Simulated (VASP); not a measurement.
# MoS2: single point with PBEsol

The system is MoS2.

```
Mo S
1.0
     3.29870    0.00000    0.00000
    -1.64935    2.85676    0.00000
     0.00000    0.00000   13.19880
Mo S
2 4
Direct
  0.33333 0.66667 0.25000
  0.66667 0.33333 0.75000
  0.33333 0.66667 0.62599
  0.66667 0.33333 0.12599
  0.33333 0.66667 0.87401
  0.66667 0.33333 0.37401
```

```json
{"Program": "VASP 6.6.1", "Task": "single point", "Functional": "PBEsol", "Potentials or basis": "VASP PAW PBE potentials, release 64 (Mo_sv, S)", "Cutoff": "520 eV", "k mesh": "12 × 12 × 2", "Occupations": "methfessel-paxton, width 0.149 eV", "Spin": "no spin polarisation", "Dipole correction": "no", "Further INCAR settings": "ALGO = Normal; EDIFF = 1e-07; NBANDS = 35"}
```

The pressure is -16.2 GPa and the largest force is 1.989 eV/Å. The band gap on the k mesh is 1.03 eV (least direct gap 1.43 eV).

Forces in eV/Å, atoms in the order of the input:
```
Mo   0.000  0.000  0.000
Mo   0.000  0.000  0.000
S    0.000  0.000  1.989
S    0.000  0.000  1.989
S    0.000  0.000 -1.989
S    0.000  0.000 -1.989
```

Stress tensor (GPa, compression positive):
```
-15.65   0.00   0.00
  0.00 -15.65   0.00
  0.00   0.00 -17.37
```

Levels at points of the mesh, in eV from the valence-band top:
| k point | band 23 | band 24 | band 25 | band 26 | band 27 | band 28 | band 29 | band 30 |
| --- | --- | --- | --- | --- | --- | --- | --- | --- |
| (0.00, 0.00, 0.00) | -1.68 | -1.18 | -0.72 | 0.00 | 2.03 | 2.03 | 2.05 | 2.05 |
| (0.50, 0.00, 0.00) | -1.38 | -1.27 | -1.01 | -0.93 | 1.53 | 1.56 | 1.89 | 2.05 |
| (0.00, 0.00, 0.50) | -1.69 | -1.69 | -0.20 | -0.20 | 2.03 | 2.03 | 2.03 | 2.03 |
| (0.50, 0.00, 0.50) | -1.32 | -1.32 | -0.97 | -0.97 | 1.54 | 1.54 | 1.97 | 1.97 |

Run time: 2.8 min on 1 thread of Intel Xeon 8481C (shared host), peak memory 0.33 GiB.

Caveat: the cell stands under tension; the PAW data sets were made with another functional, which shifts forces and pressure a little; this functional lacks dispersion, which binds layers or chains, so the pressure and a relaxed spacing across them are unreliable. A k mesh can miss the band edges.
